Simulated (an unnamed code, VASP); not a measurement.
**Two plane-wave programs on CsH3**

```xyz
4
Lattice="4.2150 0.0000 0.0000 -2.1075 3.6503 0.0000 0.0000 0.0000 4.7746" Properties=species:S:1:pos:R:3 pbc="T T T"
Cs    0.0000    2.4335    0.0000
H     0.0000    0.0000    3.1903
H     0.0000    0.0000    1.5843
H     0.0000    2.4335    2.3873
```

Alike in both runs: task relaxation of cell and atoms; functional PBE; k mesh 6 × 6 × 4; occupations gaussian, width 0.1 eV; no spin polarisation.

|  | VASP | unnamed code |
| --- | --- | --- |
| version | VASP 6.6.1 | unnamed code |
| potentials or method | VASP PAW PBE potentials, release 64 (Cs_sv, H) | scalar-relativistic, plane waves, PAW |
| plane-wave cutoff (eV) | 600 | 420 |
| valence electrons in the cell | 12 | 12 |

|  | VASP | unnamed code | unnamed code less VASP |
| --- | --- | --- | --- |
| gap on the k mesh at the Fermi level, each at its own relaxed structure (eV) | 0.61 | 0.99 | +0.382 |
| relaxed volume (Å³/atom) | 42.40 | 52.64 | +10.233 |
| relaxed length of the cell vector where the two differ most in proportion (Å) | 5.960 | 6.611 | +0.6513 |

One of these differences is far larger than is usual between the two programs; its cause wasn't traced.

Neither program's run includes spin-orbit coupling. Noted on VASP's run: the volume moved by over 15 %.

Cost of the runs:

- unnamed code: 56 s of wall time on 1 thread of an Arm Neoverse V2, started by `dft run input.yaml --threads 1 --pin off --max-ram 2048MiB --backend cpu --events-out ev --progress --plain --runs-dir out`.

Each time is that of a single run on a host shared with other jobs, which can slow it. The unnamed code's time covers its whole relaxation, of 23 steps. The unnamed code was a development build. These times show the scale of the cost.
